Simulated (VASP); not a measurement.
Here is a VASP 6.6.1 calculation.

INCAR

```
SYSTEM = In3GaP4
PREC     = Accurate       ! precision mode
ENCUT    = 520            ! plane-wave cutoff, eV
EDIFF    = 1E-6           ! SCF threshold, eV
ISMEAR   = 0              ! smearing method
SIGMA    = 0.02           ! smearing width, eV
LREAL    = .FALSE.        ! projectors in reciprocal space
LASPH    = .TRUE.         ! aspherical terms in the spheres
NELM     = 150            ! most SCF steps
ALGO     = Normal         ! electronic algorithm
ISIF     = 2              ! what is computed and relaxed
LWAVE    = .FALSE.        ! write WAVECAR
LCHARG   = .FALSE.        ! write CHGCAR
ISPIN    = 2              ! spin polarisation
MAGMOM   = 0.2 0 0 0 0.2 0.2 0.2 0.2 ! initial moments
LORBIT   = 11             ! projections on sites
GGA      = PE             ! functional
IBRION   = 2              ! ionic algorithm
NSW      = 65             ! ionic steps
EDIFFG   = -0.025         ! ionic threshold
NELECT   = 71.0         
KPAR     = 4
```

File KPOINTS:

```
Automatic mesh
0
G
  3 3 3
  0 0 0
```

POSCAR

```
In3GaP4
1.0
    0.0000000000      0.0000000000     -5.9597880294
    0.0000000000     -5.9597880294      0.0000000000
   -5.9597880294      0.0000000000      0.0000000000
Ga In P
1 3 4
Direct
    1.0000000000      1.0000000000      1.0000000000
    0.0000000000      0.5000000000      0.5000000000
    0.5000000000      0.0000000000      0.5000000000
    0.5000000000      0.5000000000      1.0000000000
    0.2393690462      0.2393690462      0.7606309538
    0.2393690462      0.7606309538      0.2393690462
    0.7606309538      0.2393690462      0.2393690462
    0.7606309538      0.7606309538      0.7606309538
```

Potentials or basis: VASP PAW PBE potentials, release 64 (Ga_d, In_d, P).

Run with:

```bash
$ cat potpaw_PBE.64/Ga_d/POTCAR potpaw_PBE.64/In_d/POTCAR potpaw_PBE.64/P/POTCAR > POTCAR
$ mpirun -np 4 vasp_std > vasp.out
```

Estimate the net moment.

0.09 μB per cell.

Estimate the energy gained by relaxing.

0.1 meV/atom.

Step by step:
```csv
step,energy change (eV),largest force (eV/Å),pressure (GPa)
1,0.0000,0.0553,-10.21
2,-0.0005,0.0323,-10.21
3,-0.0007,0.0003,-10.22
```

Caveat: the cell carries a net charge on a neutralising background, which shifts energy and pressure; the cell is charged against a uniform background, so pressure and absolute levels hang on convention; spin-orbit coupling is left out, which moves the levels of the heavy elements.

Run time: the PBE relaxation behind this (8 atoms in its input) took 70 s of wall time on 4 MPI ranks of Intel Xeon Platinum 8259CL (Skylake/Cascade Lake). The host was shared, so the time is rough.
